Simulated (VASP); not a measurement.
Runs of VASP 6.6.1 on Ni. The structure is that of space group Fm-3m (No. 225), or close to it. The cells are those of the table. 

| cell | gap on the mesh (eV) | pressure (GPa) |
| --- | --- | --- |
| a = 2.480 Å, angles 60.0°, 1 atom | none | 0.7 |
| a = 2.483 Å, angles 60.0°, 1 atom | none | -0.1 |
| a = 2.499 Å, angles 60.0°, 1 atom | none | (a) |
| a = 2.492 Å, angles 60.0°, 1 atom | none | -2.2 |

Alike in all rows: task single point; level PBE; potentials or basis VASP PAW PBE potentials, release 64 (Ni); no spin polarisation; k mesh 22 × 22 × 22; smearing gaussian 0.05 eV.

Q: Fill in the values left out.

A: (a) -3.8.

Caveats: the run has no spin polarisation; the cell stands under tension (at least some runs).

A gap of «none» marks levels without a gap at the run's occupations.

Run times: 4 timed runs behind this (PBE single point) needed 32 to 48 s of wall time each, on one MPI rank of various AMD EPYC and Intel Xeon processors. Launch command: `mpirun -np 1 vasp_std > vasp.out`. The hosts were shared with other jobs, which can slow a run.
